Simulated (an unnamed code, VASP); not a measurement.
# Ba2Zr3Al8O8: VASP beside the unnamed code

```
Zr O Ba Al
1.0
     4.22721    0.00000    0.00000
     0.00000    4.22721    0.00000
     0.00000    0.00000   28.20524
Zr O Ba Al
3 8 2 8
Cartesian
  2.1136 2.1136 6.1955
  2.1136 2.1136 10.3255
  2.1136 2.1136 14.5196
  0.0000 2.1136 6.1545
  2.1136 0.0000 6.1545
  2.1136 2.1136 8.1795
  0.0000 2.1136 10.3264
  2.1136 0.0000 10.3264
  2.1136 2.1136 12.4223
  0.0000 2.1136 14.5300
  2.1136 0.0000 14.5300
  0.0000 0.0000 8.0701
  0.0000 0.0000 12.3814
  0.0000 2.1136 16.4806
  2.1136 0.0000 16.4806
  2.1136 2.1136 18.2325
  0.0000 0.0000 18.2492
  0.0000 2.1136 20.0738
  2.1136 0.0000 20.0738
  2.1136 2.1136 21.9210
  0.0000 0.0000 21.9654
```

Alike in both runs: functional PBE; k mesh 5 × 5 × 1; occupations methfessel-paxton of order 1, width 0.1 eV; no spin polarisation.

The unnamed code relaxed the structure, and its values are those at the end. VASP's run is a single point on that final structure, the one shown.

```csv
,VASP,unnamed code
version,VASP 6.6.1,unnamed code
potentials or method,"VASP PAW PBE potentials, release 64 (Zr_sv, O, Ba_sv, Al)","scalar-relativistic, plane waves, PAW"
plane-wave cutoff (eV),520,420
valence electrons in the cell,128,128
```

```tsv
	VASP	unnamed code	unnamed code less VASP
gap on the k mesh at the Fermi level (eV)	none	none	-
rms of the force components (eV/Å)	0.023	0.011	-0.0117
```

A gap of «none» marks a metal or a gap that the smearing closes. With one functional, cell and mesh, what is left measures potentials, basis and numerics. The unnamed code's warnings: vacuum below fermi, vacuum density over bound.

Spin-orbit coupling is off throughout.

Cost of the runs:

- unnamed code: 95 s of wall time on 4 threads of an Arm Neoverse V2, started by `dft run input.yaml --threads 4 --pin off --max-ram 12288MiB --backend cpu --events-out ev --progress --plain --runs-dir out`.

Each run was timed once on a shared host, so it is rough. The unnamed code's time covers its whole relaxation, of 9 steps. The unnamed code was a development build.
